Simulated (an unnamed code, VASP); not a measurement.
# Two plane-wave programs on Cu3N

```xyz
4
Lattice="3.7209 0.0000 0.0000 0.0000 3.7209 0.0000 0.0000 0.0000 3.7209" Properties=species:S:1:pos:R:3 pbc="T T T"
Cu    1.8605    0.0000    0.0000
Cu    0.0000    1.8605    0.0000
Cu    0.0000    0.0000    1.8605
N     0.0000    0.0000    0.0000
```

Alike in both runs: functional LDA; k mesh 10 × 10 × 10; occupations gaussian, width 0.01 eV; no spin polarisation.

The unnamed code relaxed the structure, and its values are those at the end. VASP's run is a single point on that final structure, the one shown.

|  | VASP | unnamed code |
| --- | --- | --- |
| version | VASP 6.6.1 | unnamed code |
| potentials or method | VASP PAW LDA potentials, release 64 (Cu_sv_GW, N) | scalar-relativistic, plane waves, PAW |
| plane-wave cutoff (eV) | 820 | 420 |
| valence electrons in the cell | 62 | 62 |

The unnamed code gave:

| Item | Value |
| --- | --- |
| gap on the k mesh at the Fermi level (eV) | none |
| pressure (GPa) | 0.0 |

Problem. What did VASP give for the same quantities?

Solution. gap on the k mesh at the Fermi level (eV): none; pressure (GPa): -0.2.

LDA's correlation is that of Perdew and Zunger in VASP and of Perdew and Wang (1992) in the unnamed code. A gap of «none» marks a metal or a gap that the smearing closes.

How long it took:

|  | unnamed code | VASP |
| --- | --- | --- |
| wall time | 29 s | not given |
| run on | 1 thread | 1 core |
| processor | Intel Xeon 6975P-C (Granite Rapids) | AMD EPYC 7R13 (Zen 3) |
| launch command | `dft run input.yaml --threads 1 --pin off --max-ram 2560MiB --backend cpu --events-out ev --progress --plain --runs-dir out` | `mpirun -np 1 vasp_std > vasp.out` |

Each time is that of a single run on a shared host, so it is rough. The unnamed code's time covers its whole relaxation, of 7 steps. The unnamed code was a development build.
